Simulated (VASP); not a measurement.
Set up this calculation in VASP 6.6.1, as the native input.

```
Task                   : single point
Functional             : r2SCAN
Potentials or basis    : VASP PAW PBE potentials, release 64 (Cd, Ge_d, As)
Cutoff                 : 550 eV
k mesh                 : 6 × 6 × 6
Occupations            : tetrahedron
Spin                   : no spin polarisation
Dipole correction      : no
Further INCAR settings : ALGO = Normal; EDIFF = 1e-06; NBANDS = 26
```

Crystal: CdGeAs2.

```
Cd Ge As
1.0
     2.09315    1.20848    6.85068
    -2.09315    1.20848    6.85068
     0.00000   -2.41697    6.85068
Cd Ge As
1 1 2
Direct
  0.00444 0.00444 0.00444
  0.49380 0.49380 0.49380
  0.37841 0.37841 0.37841
  0.87335 0.87335 0.87335
```

One way to write it, as run:

POSCAR

```
CdGeAs2
1.0
    2.0931546039      1.2084833740      6.8506798511
   -2.0931546039      1.2084833740      6.8506798511
    0.0000000000     -2.4169667480      6.8506798511
Cd Ge As
1 1 2
Direct
    1.0044413999      0.0044413999      0.0044413999
    0.4938003046      0.4938003046      0.4938003046
    0.3784075677      0.3784075677      0.3784075677
    0.8733507278      0.8733507278      0.8733507278
```

INCAR.step1

```
SYSTEM = CdGeAs2
PREC     = Accurate       ! precision mode
ENCUT    = 550            ! plane-wave cutoff, eV
ISMEAR   = -5             ! smearing method
SIGMA    = 0.1            ! smearing width, eV
LREAL    = .False.        ! projectors in reciprocal space
LASPH    = .True.         ! aspherical terms in the spheres
NELM     = 120            ! most SCF steps
NBANDS   = 26             ! bands
GGA      = PE             ! functional
ALGO     = Normal         ! electronic algorithm
EDIFF    = 1E-5           ! SCF threshold, eV
LWAVE    = .True.         ! write WAVECAR
LCHARG   = .False.        ! write CHGCAR
GGA_COMPAT= .False.
```

INCAR.step2

```
SYSTEM = CdGeAs2
PREC     = Accurate       ! precision mode
ENCUT    = 550            ! plane-wave cutoff, eV
EDIFF    = 1E-6           ! SCF threshold, eV
ISMEAR   = -5             ! smearing method
SIGMA    = 0.1            ! smearing width, eV
LREAL    = .False.        ! projectors in reciprocal space
LASPH    = .True.         ! aspherical terms in the spheres
NELM     = 120            ! most SCF steps
ALGO     = Normal         ! electronic algorithm
ISIF     = 2              ! what is computed and relaxed
LWAVE    = .False.        ! write WAVECAR
LCHARG   = .True.         ! write CHGCAR
METAGGA  = R2SCAN         ! meta-GGA
LMIXTAU  = .True.       
LELF     = .True.         ! ELF
LVHAR    = .True.       
NBANDS   = 26             ! bands
ISTART   = 1            
GGA_COMPAT= .False.
```

KPOINTS

```
Automatic mesh
0
Gamma
  6 6 6
  0 0 0
```

Potentials or basis: VASP PAW PBE potentials, release 64 (Cd, Ge_d, As).

The run is started by

```bash
$ cat potpaw_PBE.64/Cd/POTCAR potpaw_PBE.64/Ge_d/POTCAR potpaw_PBE.64/As/POTCAR > POTCAR
$ cp INCAR.step1 INCAR
$ mpirun -np 1 vasp_std > vasp.out
$ cp INCAR.step2 INCAR
$ mpirun -np 1 vasp_std > vasp.out
```

It gave:

```json
{
 "Pressure": "0.0 GPa",
 "Largest force": "0.110 eV/Å",
 "Band gap on the k mesh": "zero (bands 18 and 19 overlap by 0.64 eV)"
}
```

Caveat: the PAW data sets were made with another functional, which shifts forces and pressure a little; tetrahedron occupations give inexact forces and stress in metals.

Wall time 34 min on 1 thread of Intel Xeon 8259CL, with other jobs on the host, peak memory 0.53 GiB.
